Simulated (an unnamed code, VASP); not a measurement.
**Ta2As5 in VASP and in the unnamed code**

```xyz
7
Lattice="2.3471 1.3551 6.5516 -2.3471 1.3551 6.5516 0.0000 -2.7102 6.5516" Properties=species:S:1:pos:R:3 pbc="T T T"
Ta    0.0000    0.0000    5.4606
Ta    0.0000    0.0000   14.1941
As    0.0000    0.0000   11.5539
As    0.0000    0.0000    2.5344
As    0.0000    0.0000    8.1008
As    0.0000    0.0000   17.1204
As    0.0000    0.0000    0.0000
```

Change from the starting cell: species swapped into the Cu5Ge2 type (R-3m, No. 166).

Alike in both runs: functional PBE; k mesh 12 × 12 × 12; occupations gaussian, width 0.1 eV; no spin polarisation.

The unnamed code relaxed the structure, and its values are those at the end. VASP's run is a single point on that final structure, the one shown.

```csv
,VASP,unnamed code
version,VASP 6.6.1,unnamed code
potentials or method,"VASP PAW PBE potentials, release 64 (Ta_pv, As)","scalar-relativistic, plane waves, PAW"
plane-wave cutoff (eV),520,420
valence electrons in the cell,47,101
```

|  | VASP | unnamed code | unnamed code less VASP |
| --- | --- | --- | --- |
| gap on the k mesh at the Fermi level (eV) | none | none | - |
| pressure (GPa) | 0.3 | 0.0 | -0.29 |
| rms of the force components (eV/Å) | 0.008 | 0.002 | -0.0065 |

A gap of «none» marks a metal or a gap that the smearing closes. VASP's potentials hold 47 valence electrons a cell and the unnamed code's 101, so a difference there can come from the potentials and not from the codes.

Spin-orbit coupling is off throughout.

Cost of the runs:

- unnamed code: 282 s of wall time on 1 thread of an AMD EPYC 7B13 (Zen 3), started by `dft run input.yaml --threads 1 --pin off --max-ram 2560MiB --backend cpu --events-out ev --progress --plain --runs-dir out`.

Each time is that of a single run on a shared host, so it is rough. The unnamed code's time covers its whole relaxation, of 4 steps. The unnamed code was a development build.
